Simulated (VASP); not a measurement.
# Co (I4_1/amd) in VASP: relaxation of cell and atoms with PBEsol

Aim: the relaxation of cell and atoms of Co with PBEsol.

Program: VASP 6.6.1. These are calculated values, not measurements. Logs are shortened: lines on timing, memory, paths and dates and some standing lists are left out, and cuts for length are marked.

## (1) The cell of the first run

It takes space group I4_1/amd (No. 141, tetragonal). The conventional cell has a = 4.400 Å, b = 4.400 Å, c = 2.402 Å, α = 90.00°, β = 90.00°, γ = 90.00°. Co (site symmetry -4m2) has 10 Co at 2.28 to 2.84 Å within 3.0 Å.

## (2) Relaxation of cell and atoms, PBEsol

The input, INCAR:

```
  ALGO = Normal
  EDIFF = 1E-6
  EDIFFG = -0.01
  ENCUT = 600
  GGA = PS
  IBRION = 2
  ISIF = 3
  ISMEAR = -1
  ISYM = 0
  LASPH = True
  LCHARG = False
  LREAL = False
  LWAVE = False
  NELM = 100
  NSW = 80
  PREC = Accurate
  SIGMA = 0.1
```

The input, KPOINTS:

```
k-points
0
Gamma
  15 15 10
```

The input, POSCAR:

```
Co
1.0
   -2.1999784191      2.1999784191      1.2011882168
    2.1999784191     -2.1999784191      1.2011882168
    2.1999784191      2.1999784191     -1.2011882168
Co
2
Direct
    0.0000000000      0.0000000000      0.0000000000
    0.7500000000      0.2500000000      0.5000000000
```

Potentials or basis: VASP PAW PBE potentials, release 64 (Co).

Started as:

```console
$ cat potpaw_PBE.64/Co/POTCAR > POTCAR
$ mpirun -np 1 vasp_std > vasp.out
```

OUTCAR:

```text
EDIFF = 1E-6
   EDIFFG = -0.01
   ENCUT = 600
   GGA = PS
   IBRION = 2
   ISIF = 3
   ISMEAR = -1
   ISYM = 0
   LASPH = True
   LREAL = False
   NELM = 100
   NSW = 80
   PREC = Accurate

 ion  position               nearest neighbor table
   1  0.000  0.000  0.000-   2 2.28   2 2.28   2 2.28   2 2.28   2 2.84   2 2.84   2 2.84   2 2.84

   2  0.750  0.250  0.500-   1 2.28   1 2.28   1 2.28   1 2.28   1 2.84   1 2.84   1 2.84   1 2.84

IMPORTANT INFORMATION: All symmetrisations will be switched off!
NOSYMM: (Re-)initialisation of all symmetry stuff for point group C_1.

----------------------------------------------------------------------------------------

                                     Primitive cell

  volume of cell :      23.2545

  direct lattice vectors                    reciprocal lattice vectors
    -2.199978419  2.199978419  1.201188217     0.000000000  0.227274957  0.416254500
     2.199978419 -2.199978419  1.201188217     0.227274957  0.000000000  0.416254500
     2.199978419  2.199978419 -1.201188217     0.227274957  0.227274957  0.000000000

  length of vectors
     3.335065700  3.335065700  3.335065700     0.474259121  0.474259121  0.321415326

  position of ions in fractional coordinates (direct lattice)
     0.000000000  0.000000000  0.000000000
     0.750000000  0.250000000  0.500000000

  ion indices of the primitive-cell ions
   primitive index   ion index
                 1           1
                 2           2

----------------------------------------------------------------------------------------

 KPOINTS: k-points

Automatic generation of k-mesh.
 Grid dimensions read from file:
 generate k-points for:   15   15   10

 Generating k-lattice:

  Cartesian coordinates                     Fractional coordinates (reciprocal lattice)
     0.000000000  0.015151664  0.027750300     0.066666667  0.000000000  0.000000000
     0.015151664  0.000000000  0.027750300     0.000000000  0.066666667  0.000000000
     0.022727496  0.022727496  0.000000000     0.000000000  0.000000000  0.100000000

  Length of vectors
     0.031617275  0.031617275  0.032141533

  Shift w.r.t. Gamma in fractional coordinates (k-lattice)
     0.000000000  0.000000000  0.000000000

 -----------------------------------------------------------------------------
|                                                                             |
|           W    W    AA    RRRRR   N    N  II  N    N   GGGG   !!!           |
|           W    W   A  A   R    R  NN   N  II  NN   N  G    G  !!!           |
|           W    W  A    A  R    R  N N  N  II  N N  N  G       !!!           |
|           W WW W  AAAAAA  RRRRR   N  N N  II  N  N N  G  GGG   !            |
|           WW  WW  A    A  R   R   N   NN  II  N   NN  G    G                |
|           W    W  A    A  R    R  N    N  II  N    N   GGGG   !!!           |
|                                                                             |
|     Your reciprocal lattice and k-lattice belong to different lattice       |
|     classes:                                                                |
|                                                                             |
|        The reciprocal lattice is body-centered tetragonal,                  |
|        whereas your k-lattice is base-centered monoclinic.                  |
|                                                                             |
|     Results are often still useful ...                                      |
|                                                                             |
 -----------------------------------------------------------------------------

 WARNING: IBZKPT: internal override: KBLOWUP is changed to .FALSE.
      ... skipping the blow-up phase ...

 Subroutine IBZKPT returns following result:
 ===========================================

 Found   1126 irreducible k-points:

 Following reciprocal coordinates:
            Coordinates               Weight
  0.000000  0.000000  0.000000      1.000000
  0.066667  0.000000  0.000000      2.000000
  0.133333  0.000000  0.000000      2.000000
  0.200000  0.000000  0.000000      2.000000
  0.266667  0.000000  0.000000      2.000000
  0.333333 -0.000000  0.000000      2.000000
[... 16 lines left out ...]
 -0.066667  0.066667  0.000000      2.000000
  0.000000  0.133333  0.000000      2.000000
 [... further k-points ...]
   k-points           NKPTS =   1126   k-points in BZ     NKDIM =   1126   number of bands    NBANDS=     13
   number of dos      NEDOS =    301   number of ions     NIONS =      2
   total plane-waves  NPLWV =  21952
   dimension x,y,z NGX =    28 NGY =   28 NGZ =   28
   dimension x,y,z NGXF=    56 NGYF=   56 NGZF=   56
   ions per type =               2
   NGX,Y,Z   is equivalent  to a cutoff of  13.96, 13.96, 13.96 a.u.
   NGXF,Y,Z  is equivalent  to a cutoff of  27.91, 27.91, 27.91 a.u.
 SYSTEM =  unknown system
   PREC   = accura    normal or accurate (medium, high low for compatibility)
   ISTART =      0    job   : 0-new  1-cont  2-samecut
   ICHARG =      2    charge: 1-file 2-atom 10-const
   ISPIN  =      1    spin polarized calculation?
   LNONCOLLINEAR =      F non collinear calculations
   LSORBIT =      F    spin-orbit coupling
   LASPH  =      T    aspherical Exc in radial PAW
   ENCUT  =  600.0 eV  44.10 Ry    6.64 a.u.   6.66  6.66  6.66*2*pi/ulx,y,z
   NELM   =    100;   NELMIN=  2; NELMDL= -5     # of ELM steps
   EDIFF  = 0.1E-05   stopping-criterion for ELM
   LREAL  =      F    real-space projection
   EDIFFG = -.1E-01   stopping-criterion for IOM
   NSW    =     80    number of steps for IOM
   IBRION =      2    ionic relax: 0-MD 1-quasi-New 2-CG
   NFREE  =      1    steps in history (QN), initial steepest desc. (CG)
   ISIF   =      3    stress and relaxation
   ISYM   =      0    0-nonsym 1-usesym 2-fastsym
   POTIM  = 0.5000    time-step for ionic-motion
   TEBEG  =    0.0;   TEEND  =   0.0 temperature during run
   PSTRESS=    0.0 pullay stress
   NELECT =      18.0000    total number of electrons
   NUPDOWN=      -1.0000    fix difference up-down
   EMIN   =  10.00;   EMAX   =-10.00  energy-range for DOS
   EFERMI =   0.00;   METHOD = LEGACY
   ISMEAR =    -1;   SIGMA  =   0.10  broadening in eV -4-tet -1-fermi 0-gaus
   EFERMI_NEDOS =   21; number of points for ismear=-14 and -15
   IALGO  =     38    algorithm
   IMIX   =      4    mixing-type and parameters
     AMIX     =   0.40;   BMIX     =  1.00
     AMIX_MAG =   1.60;   BMIX_MAG =  1.00
  volume/ion in A,a.u.               =      11.63        78.46
  Fermi-wavevector in a.u.,A,eV,Ry     =   1.503129  2.840503 30.740976  2.259398
  Thomas-Fermi vector in A             =   2.614280
   LORBIT       =      0    0 simple, 1 ext, 2 COOP (PROOUT), +10 PAW based schemes
   GGA     = PS    functional components
   LHFCALC =     F    Hartree Fock is set to
   AEXX    =    0.0000 exact exchange contribution
   IVDW    =     0    specifies the selected vdW correction
   LEPSILON=     F    determine dielectric tensor
   LRPA    =     F    only Hartree local field effects (RPA)
 conjugate gradient relaxation of ions
 non-spin polarized calculation
  energy-cutoff  :      600.00
  volume of cell :       23.25
 maximum number of plane-waves:       792
   NGX = 13   NGY = 13   NGZ = 13

--------------------------------------- Ionic step        1  -------------------------------------------

 number of electron      17.9999991 magnetization

 Free energy of the ion-electron system (eV)
  ---------------------------------------------------
  ext. energy  EPLUGINS =         0.00000000
  ---------------------------------------------------
  free energy    TOTEN  =       -13.99312518 eV

  energy without entropy =      -13.82161268  energy(sigma->0) =      -13.90736893

 E-fermi :   9.0232     XC(G=0): -13.1252

 val. band max:        9.0229555913   @ k =  -0.0000  -0.1333   0.4000
 cond. band min:       9.0233321090   @ k =  -0.2000   0.4000   0.0000
 fundamental gap:      0.0003765177
 Fermi energy:         9.0232196768

 k-point     1 :       0.0000    0.0000    0.0000
  band No.  band energies     occupation
      1       0.6624      2.00000
      2       4.7613      2.00000
      3       5.7931      2.00000
      4       6.1963      2.00000
      5       6.6528      2.00000
      6       8.5840      1.97556
      7       8.5840      1.97556
      8       8.6266      1.96282
      9       8.6266      1.96282
     10       9.5540      0.00985
     11      10.1229      0.00003
     12      15.5827      0.00000
     13      15.5827      0.00000
[... 353 lines left out ...]
 k-point    24 :       0.0000    0.1333    0.0000
  band No.  band energies     occupation
      1       1.3065      2.00000
      2       5.0154      2.00000
      3       5.8501      2.00000
      4       6.6133      2.00000
      5       6.8668      2.00000
      6       7.8672      1.99998
      7       8.0115      1.99992
      8       8.5749      1.97766
      9       8.6423      1.95664
     10       9.4779      0.02098
     11       9.9641      0.00016
     12      16.0432      0.00000
     13      16.2251      0.00000

 [... further k-points ...]

------------------------ aborting loop because EDIFF is reached ----------------------------------------

  FORCE on cell =-STRESS in cart. coord.  units (eV):
  Direction    XX          YY          ZZ          XY          YZ          ZX
  --------------------------------------------------------------------------------------
  -------------------------------------------------------------------------------------
  Total       -2.5802574     -2.5802504     -1.0690092     -0.0000932     -0.0002378     -0.0002370
  in kB     -177.7729675   -177.7724861    -73.6519299     -0.0064211     -0.0163809     -0.0163310
  external PRESSURE =    -143.0657945 kB  Pullay stress =       0.0000000 kB
[... 237 lines left out ...]
  energy  without entropy=      -13.9504394739  energy(sigma->0) =      -14.02247429

--------------------------------------- Ionic step        8  -------------------------------------------

 number of electron      17.9999999 magnetization

 Free energy of the ion-electron system (eV)
  ---------------------------------------------------
  ext. energy  EPLUGINS =         0.00000000
  ---------------------------------------------------
  free energy    TOTEN  =       -14.09456481 eV

  energy without entropy =      -13.95094558  energy(sigma->0) =      -14.02275519

 E-fermi :  10.1135     XC(G=0): -13.5515

 val. band max:       10.1132996517   @ k =  -0.4000   0.1333   0.3000
 cond. band min:      10.1135832026   @ k =   0.1333   0.1333   0.5000
 fundamental gap:      0.0002835509
 Fermi energy:        10.1134897354

 k-point     1 :       0.0000    0.0000    0.0000
  band No.  band energies     occupation
      1       1.2612      2.00000
      2       5.2896      2.00000
      3       6.4982      2.00000
      4       7.1520      2.00000
      5       7.6605      2.00000
      6       9.4527      1.99730
      7       9.4527      1.99730
      8       9.5142      1.99502
      9       9.5142      1.99502
     10      10.7439      0.00365
     11      11.3533      0.00001
     12      17.4340      0.00000
     13      17.4347      0.00000
[... 353 lines left out ...]
 k-point    24 :       0.0000    0.1333    0.0000
  band No.  band energies     occupation
      1       1.9168      2.00000
      2       5.5585      2.00000
      3       6.5548      2.00000
      4       7.5244      2.00000
      5       7.8297      2.00000
      6       8.6972      2.00000
      7       8.9088      1.99999
      8       9.5422      1.99342
      9       9.6024      1.98802
     10      10.6525      0.00908
     11      11.1737      0.00005
     12      17.8367      0.00000
     13      18.0783      0.00000

 [... further k-points ...]

------------------------ aborting loop because EDIFF is reached ----------------------------------------

  FORCE on cell =-STRESS in cart. coord.  units (eV):
  Direction    XX          YY          ZZ          XY          YZ          ZX
  --------------------------------------------------------------------------------------
  -------------------------------------------------------------------------------------
  Total        0.0073884      0.0073891      0.0111466     -0.0002231     -0.0005086     -0.0005082
  in kB        0.5477879      0.5478393      0.8264283     -0.0165432     -0.0377049     -0.0376805
  external PRESSURE =       0.6406852 kB  Pullay stress =       0.0000000 kB
[... 17 lines left out ...]
  FREE ENERGIE OF THE ION-ELECTRON SYSTEM (eV)
  ---------------------------------------------------
  free  energy   TOTEN  =       -14.0945648126 eV

  energy  without entropy=      -13.9509455762  energy(sigma->0) =      -14.02275519

 reached required accuracy - stopping structural energy minimisation
```

It took 27 min on 1 thread of Oxide Virtual Turin-like, shared host; peak memory 0.48 GiB.

Results:

```yaml
Free_energy: -14.0946 eV
Relaxed_volume: 10.80 Å³/atom
Relaxed_cell: a = 3.229 Å, b = 3.229 Å, c = 3.229 Å, α = 97.99°, β = 97.99°, γ = 136.22°
Space_group_after_relaxing_to_0.1_Å: I4_1/amd (No. 141)
Energy_gained_by_relaxing: 50.7 meV/atom
Ionic_steps: 8
Pressure_after_relaxing: 0.1 GPa
Band_gap_on_the_k_mesh: zero (bands 9 and 10 overlap by 1.27 eV)
```

Step by step:
| step | energy change (eV) | largest force (eV/Å) | pressure (GPa) | volume (Å³) |
| --- | --- | --- | --- | --- |
| 1 | 0.0000 | 0.0001 | -14.31 | 23.25 |
| 2 | 0.0098 | 0.0012 | 22.84 | 19.92 |
| 3 | -0.0951 | 0.0005 | 0.80 | 21.52 |
| 4 | -0.0951 | 0.0005 | 1.23 | 21.49 |
| 5 | -0.1014 | 0.0003 | 0.42 | 21.57 |
| 6 | -0.1014 | 0.0003 | 0.41 | 21.57 |
| 7 | -0.1014 | 0.0002 | -0.47 | 21.65 |
| 8 | -0.1014 | 0.0003 | 0.06 | 21.61 |

Final structure:
```
Co
1.0
    -2.11853    2.11849    1.20375
     2.11849   -2.11853    1.20375
     2.11848    2.11848   -1.20381
Co
2
Cartesian
  0.0000 4.2370 -0.0001
  -0.0001 2.1185 0.6018
```

Caveat: the PAW data sets were made with another functional, which shifts forces and pressure a little; the run has no spin polarisation. Spin polarisation is off, so any magnetic state and its effect on volume and gap are missing.
